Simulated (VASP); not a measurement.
# C (Fmmm) in VASP: a series of runs

Runs on C. Level: LDA. Tasks: single point.

Program: VASP 6.6.1. These are calculated values, not measurements. Logs are shortened: lines on timing, memory, paths and dates and some standing lists are left out, and cuts for length are marked.

## Step 1: The cell of the first run

The structure is orthorhombic, space group Fmmm (No. 69). Conventional cell: a = 2.372 Å, b = 4.106 Å, c = 6.668 Å, α = 90.00°, β = 90.00°, γ = 90.00°. Within 1.8 Å of C (site symmetry m2m) lie 3 C at 1.37 Å.

## Step 2: Single point, LDA (biaxial strain in the a-b plane: -3.0 %, then relaxed in part)

File INCAR:

```
PREC     = Accurate       # precision mode
ENCUT    = 520            # plane-wave cutoff, eV
EDIFF    = 1E-6           # SCF threshold, eV
ISMEAR   = 0              # smearing method
SIGMA    = 0.1            # smearing width, eV
LREAL    = False          # projectors in reciprocal space
LASPH    = True           # aspherical terms in the spheres
NELM     = 80             # most SCF steps
ALGO     = Normal         # electronic algorithm
ISIF     = 2              # what is computed and relaxed
LWAVE    = False          # write WAVECAR
LCHARG   = True           # write CHGCAR
GGA      = CA             # functional
LELF     = True           # ELF
LVHAR    = True         
NBANDS   = 26             # bands
```

File KPOINTS:

```
Automatic mesh
0
Gamma
  14 8 6
```

File POSCAR:

```
C
1.0
    2.3721832214      0.0000000000      0.0000000000
    0.0000000000      4.1064687650      0.0000000000
    0.0000000000      0.0000000000      6.6678491041
C
8
Direct
    0.5000000000      0.6666762859      0.5000000000
    0.0000000000      0.8333237141      0.5000000000
    0.5000000000      0.1666762859      0.0000000000
    0.0000000000      0.3333237141      0.0000000000
    0.0000000000      0.6666762859      0.0000000000
    0.5000000000      0.8333237141      0.0000000000
    0.0000000000      0.1666762859      0.5000000000
    0.5000000000      0.3333237141      0.5000000000
```

Potentials or basis: VASP PAW LDA potentials, release 64 (C).

Run with:

```
cat potpaw_LDA.64/C/POTCAR > POTCAR
mpirun -np 1 vasp_std > vasp.out
```

OUTCAR:

```text
PREC = Accurate
   ENCUT = 520
   EDIFF = 1E-6
   ISMEAR = 0
   LREAL = False
   LASPH = True
   NELM = 80
   ISIF = 2
   GGA = CA

 ion  position               nearest neighbor table
   1  0.500  0.667  0.500-   8 1.37   2 1.37   2 1.37
   2  0.000  0.833  0.500-   7 1.37   1 1.37   1 1.37
   3  0.500  0.167  0.000-   6 1.37   4 1.37   4 1.37
   4  0.000  0.333  0.000-   5 1.37   3 1.37   3 1.37
   5  0.000  0.667  0.000-   4 1.37   6 1.37   6 1.37
   6  0.500  0.833  0.000-   3 1.37   5 1.37   5 1.37
   7  0.000  0.167  0.500-   2 1.37   8 1.37   8 1.37
   8  0.500  0.333  0.500-   1 1.37   7 1.37   7 1.37

  LATTYP: Found a simple orthorhombic cell.
 ALAT       =     2.3721832214
 B/A-ratio  =     1.7310925766
 C/A-ratio  =     2.8108491131

  Lattice vectors:

 A1 = (   2.3721832214,   0.0000000000,   0.0000000000)
 A2 = (   0.0000000000,   4.1064687650,   0.0000000000)
 A3 = (   0.0000000000,   0.0000000000,   6.6678491041)

Analysis of symmetry for initial positions (statically):
=====================================================================
 Subroutine PRICEL returns following result:

  LATTYP: Found a face centered orthorhombic cell.
 ALAT       =     2.3721832214
 B/A-ratio  =     1.7310925766
 C/A-ratio  =     2.8108491131

  Lattice vectors:

 A1 = (   0.0000000000,  -2.0532343825,  -3.3339245520)
 A2 = (   1.1860916107,   0.0000000000,  -3.3339245521)
 A3 = (   1.1860916107,  -2.0532343825,   0.0000000000)

   4 primitive cells build up your supercell.

 Routine SETGRP: Setting up the symmetry group for a
 simple orthorhombic supercell.

 Subroutine GETGRP returns: Found  8 space group operations
 (whereof  8 operations were pure point group operations)
 out of a pool of  8 trial point group operations.

The static configuration has the point symmetry D_2h.

Analysis of symmetry for dynamics (positions and initial velocities):
=====================================================================
 Subroutine PRICEL returns following result:

  LATTYP: Found a face centered orthorhombic cell.
 ALAT       =     2.3721832214
 B/A-ratio  =     1.7310925766
 C/A-ratio  =     2.8108491131

  Lattice vectors:

 A1 = (   0.0000000000,  -2.0532343825,  -3.3339245520)
 A2 = (   1.1860916107,   0.0000000000,  -3.3339245521)
 A3 = (   1.1860916107,  -2.0532343825,   0.0000000000)

   4 primitive cells build up your supercell.

 Routine SETGRP: Setting up the symmetry group for a
 simple orthorhombic supercell.

 Subroutine GETGRP returns: Found  8 space group operations
 (whereof  8 operations were pure point group operations)
 out of a pool of  8 trial point group operations.

The dynamic configuration has the point symmetry D_2h.

 Subroutine INISYM returns: Found  8 space group operations
 (whereof  8 operations are pure point group operations),
 and found     4 'primitive' translations

----------------------------------------------------------------------------------------

                                     Primitive cell

  volume of cell :      16.2384

  direct lattice vectors                    reciprocal lattice vectors
     0.000000000 -2.053234382 -3.333924552    -0.421552598 -0.243518229 -0.149973400
     1.186091611  0.000000000 -3.333924552     0.421552598  0.243518229 -0.149973400
     1.186091611 -2.053234382  0.000000000     0.421552598 -0.243518229  0.149973400

  length of vectors
     3.915459660  3.538624906  2.371199009     0.509411171  0.509411171  0.509411171

  position of ions in fractional coordinates (direct lattice)
     0.333323714  0.666676286  0.333323714
     0.666676286  0.333323714  0.666676286

  ion indices of the primitive-cell ions
   primitive index   ion index
                 1           1
                 2           8

----------------------------------------------------------------------------------------

 KPOINTS: Automatic mesh

Automatic generation of k-mesh.
 Grid dimensions read from file:
 generate k-points for:   14    8    6

 Generating k-lattice:

  Cartesian coordinates                     Fractional coordinates (reciprocal lattice)
     0.030110900  0.000000000  0.000000000     0.071428571  0.000000000  0.000000000
     0.000000000  0.030439779  0.000000000     0.000000000  0.125000000  0.000000000
     0.000000000  0.000000000  0.024995567     0.000000000  0.000000000  0.166666667

  Length of vectors
     0.030110900  0.030439779  0.024995567

  Shift w.r.t. Gamma in fractional coordinates (k-lattice)
     0.000000000  0.000000000  0.000000000

 Subroutine IBZKPT returns following result:
 ===========================================

 Found    160 irreducible k-points:

 Following reciprocal coordinates:
            Coordinates               Weight
  0.000000  0.000000  0.000000      1.000000
  0.071429  0.000000  0.000000      2.000000
  0.142857  0.000000  0.000000      2.000000
  0.214286  0.000000  0.000000      2.000000
  0.285714  0.000000  0.000000      2.000000
  0.357143  0.000000  0.000000      2.000000
[... 16 lines left out ...]
  0.428571  0.250000  0.000000      4.000000
  0.500000  0.250000  0.000000      2.000000
 [... further k-points ...]
   k-points           NKPTS =    160   k-points in BZ     NKDIM =    160   number of bands    NBANDS=     26
   number of dos      NEDOS =    301   number of ions     NIONS =      8
   total plane-waves  NPLWV =  28800
   dimension x,y,z NGX =    18 NGY =   32 NGZ =   50
   dimension x,y,z NGXF=    36 NGYF=   64 NGZF=  100
   ions per type =               8
   NGX,Y,Z   is equivalent  to a cutoff of  12.61, 12.95, 12.47 a.u.
   NGXF,Y,Z  is equivalent  to a cutoff of  25.23, 25.91, 24.93 a.u.
 SYSTEM =  unknown system
   PREC   = accura    normal or accurate (medium, high low for compatibility)
   ISTART =      0    job   : 0-new  1-cont  2-samecut
   ICHARG =      2    charge: 1-file 2-atom 10-const
   ISPIN  =      1    spin polarized calculation?
   LNONCOLLINEAR =      F non collinear calculations
   LSORBIT =      F    spin-orbit coupling
   LASPH  =      T    aspherical Exc in radial PAW
   ENCUT  =  520.0 eV  38.22 Ry    6.18 a.u.   4.41  7.64 12.40*2*pi/ulx,y,z
   NELM   =     80;   NELMIN=  2; NELMDL= -5     # of ELM steps
   EDIFF  = 0.1E-05   stopping-criterion for ELM
   LREAL  =      F    real-space projection
   EDIFFG = 0.1E-04   stopping-criterion for IOM
   NSW    =      0    number of steps for IOM
   IBRION =     -1    ionic relax: 0-MD 1-quasi-New 2-CG
   NFREE  =      0    steps in history (QN), initial steepest desc. (CG)
   ISIF   =      2    stress and relaxation
   ISYM   =      2    0-nonsym 1-usesym 2-fastsym
   POTIM  = 0.5000    time-step for ionic-motion
   TEBEG  =    0.0;   TEEND  =   0.0 temperature during run
   PSTRESS=    0.0 pullay stress
   NELECT =      32.0000    total number of electrons
   NUPDOWN=      -1.0000    fix difference up-down
   EMIN   =  10.00;   EMAX   =-10.00  energy-range for DOS
   EFERMI =   0.00;   METHOD = LEGACY
   ISMEAR =     0;   SIGMA  =   0.10  broadening in eV -4-tet -1-fermi 0-gaus
   EFERMI_NEDOS =   21; number of points for ismear=-14 and -15
   IALGO  =     38    algorithm
   IMIX   =      4    mixing-type and parameters
     AMIX     =   0.40;   BMIX     =  1.00
     AMIX_MAG =   1.60;   BMIX_MAG =  1.00
  volume/ion in A,a.u.               =       8.12        54.79
  Fermi-wavevector in a.u.,A,eV,Ry     =   1.292977  2.443371 22.746062  1.671788
  Thomas-Fermi vector in A             =   2.424651
   LORBIT       =      0    0 simple, 1 ext, 2 COOP (PROOUT), +10 PAW based schemes
   GGA     = CA    functional components
   LHFCALC =     F    Hartree Fock is set to
   AEXX    =    0.0000 exact exchange contribution
   IVDW    =     0    specifies the selected vdW correction
   LEPSILON=     F    determine dielectric tensor
   LRPA    =     F    only Hartree local field effects (RPA)
 non-spin polarized calculation
 Gauss-broadening in eV      SIGMA  =   0.10
  energy-cutoff  :      520.00
  volume of cell :       64.95
 maximum number of plane-waves:      1780
 NGX is ok and might be reduce to    18

 number of electron      31.9999995 magnetization

 Free energy of the ion-electron system (eV)
  ---------------------------------------------------
  ext. energy  EPLUGINS =         0.00000000
  ---------------------------------------------------
  free energy    TOTEN  =       -80.29449387 eV

  energy without entropy =      -80.29350746  energy(sigma->0) =      -80.29400067

 E-fermi :   5.2761     XC(G=0): -11.0311

 val. band max:        5.2609617467   @ k =   0.3571   0.0000   0.0000
 cond. band min:       5.2941277145   @ k =   0.2857   0.0000   0.1667
 fundamental gap:      0.0331659678
 Fermi energy:         5.2761116682

 k-point     1 :       0.0000    0.0000    0.0000
  band No.  band energies     occupation
      1     -15.0372      2.00000
      2     -14.7174      2.00000
      3      -9.1573      2.00000
      4      -8.9238      2.00000
      5      -8.6391      2.00000
      6      -8.4639      2.00000
[... 18 lines left out ...]
     25      14.4783      0.00000
     26      15.1991      0.00000

 k-point     2 :       0.0714    0.0000    0.0000
  band No.  band energies     occupation
      1     -14.9401      2.00000
      2     -14.6223      2.00000
      3      -9.0780      2.00000
      4      -8.8467      2.00000
      5      -8.5494      2.00000
      6      -8.3759      2.00000
[... 18 lines left out ...]
     25      14.8864      0.00000
     26      15.2969      0.00000

 k-point     3 :       0.1429    0.0000    0.0000
  band No.  band energies     occupation
      1     -14.6496      2.00000
      2     -14.3378      2.00000
      3      -8.8400      2.00000
      4      -8.6151      2.00000
      5      -8.2835      2.00000
      6      -8.1156      2.00000
[... 572 lines left out ...]
 k-point    23 :       0.4286    0.2500    0.0000
  band No.  band energies     occupation
      1     -11.2297      2.00000
      2     -10.9849      2.00000
      3      -8.7882      2.00000
      4      -8.6703      2.00000
      5      -8.0853      2.00000
      6      -7.9705      2.00000
[... 18 lines left out ...]
     25      16.6035      0.00000
     26      16.7444      0.00000

 k-point    24 :       0.5000    0.2500    0.0000
  band No.  band energies     occupation
      1     -10.0459      2.00000
      2     -10.0459      2.00000
      3      -9.8256      2.00000
      4      -9.8256      2.00000
      5      -7.1065      2.00000
      6      -7.1065      2.00000
[... 18 lines left out ...]
     25      15.8084      0.00000
     26      15.8084      0.00000

 [... further k-points ...]
[... 5 lines left out ...]
  --------------------------------------------------------------------------------------
  -------------------------------------------------------------------------------------
  Total       18.9166302     18.8435567     -0.0628091     -0.0000000      0.0000000      0.0000000
  in kB      466.6076350    464.8051651     -1.5492820     -0.0000000      0.0000000      0.0000000
  external PRESSURE =     309.9545060 kB  Pullay stress =       0.0000000 kB

 VOLUME and BASIS-vectors are now :
 -----------------------------------------------------------------------------
  energy-cutoff  :      520.00
  volume of cell :       64.95
      direct lattice vectors                 reciprocal lattice vectors
     2.372183221  0.000000000  0.000000000     0.421552598  0.000000000  0.000000000
     0.000000000  4.106468765  0.000000000     0.000000000  0.243518229  0.000000000
     0.000000000  0.000000000  6.667849104     0.000000000  0.000000000  0.149973400

 POSITION                                       TOTAL-FORCE (eV/Angst)
 -----------------------------------------------------------------------------------
      1.18609      2.73769      3.33392         0.000000      0.000154     -0.000000
      0.00000      3.42202      3.33392        -0.000000     -0.000154      0.000000
      1.18609      0.68445      0.00000         0.000000      0.000154      0.000000
      0.00000      1.36878      0.00000        -0.000000     -0.000154      0.000000
      0.00000      2.73769      0.00000         0.000000      0.000154      0.000000
      1.18609      3.42202      0.00000         0.000000     -0.000154      0.000000
      0.00000      0.68445      3.33392        -0.000000      0.000154     -0.000000
      1.18609      1.36878      3.33392        -0.000000     -0.000154      0.000000
 -----------------------------------------------------------------------------------
    total drift:                                0.000000      0.000000      0.000000

  FREE ENERGIE OF THE ION-ELECTRON SYSTEM (eV)
  ---------------------------------------------------
  free  energy   TOTEN  =       -80.2944938734 eV

  energy  without entropy=      -80.2935074645  energy(sigma->0) =      -80.29400067
```

It took 94 s on 1 thread of Intel Xeon 6975P-C (Granite Rapids), shared host; peak memory 0.27 GiB.

What came out:

```yaml
Free_energy: -80.2945 eV
Pressure: 31.0 GPa
Band_gap_on_the_k_mesh: zero (bands 16 and 17 overlap by 0.18 eV)
```

Levels at points of the mesh, in eV from the Fermi level:
| k point | band 14 | band 15 | band 16 | band 17 | band 18 | band 19 |
| --- | --- | --- | --- | --- | --- | --- |
| (0.00, 0.00, 0.00) | -2.87 | -2.86 | -1.75 | 0.91 | 2.64 | 3.52 |
| (0.50, 0.00, 0.00) | -3.70 | -2.22 | -2.22 | 2.59 | 2.59 | 3.81 |
| (0.00, 0.50, 0.00) | -5.15 | -5.10 | -5.10 | 5.47 | 5.47 | 7.70 |
| (0.50, 0.50, 0.00) | -2.64 | -2.64 | -2.64 | 1.94 | 1.94 | 1.94 |
| (0.00, 0.00, 0.50) | -2.87 | -2.53 | -2.53 | 1.69 | 1.69 | 6.22 |
| (0.50, 0.00, 0.50) | -3.01 | -3.01 | -3.01 | 3.16 | 3.16 | 3.16 |
| (0.00, 0.50, 0.50) | -5.13 | -5.13 | -5.13 | 7.73 | 7.73 | 7.73 |
| (0.50, 0.50, 0.50) | -2.54 | -2.54 | -2.54 | 1.68 | 1.68 | 1.68 |

Caveat: the cell differs from its parent crystal (biaxial strain in the a-b plane: -3.0 %, then relaxed in part); the stress differs along the axes, from -0 to 47 GPa.

(Continued in part 2 of 2.)

The gap in the log of VASP goes by the Fermi energy; the results here count the filled bands.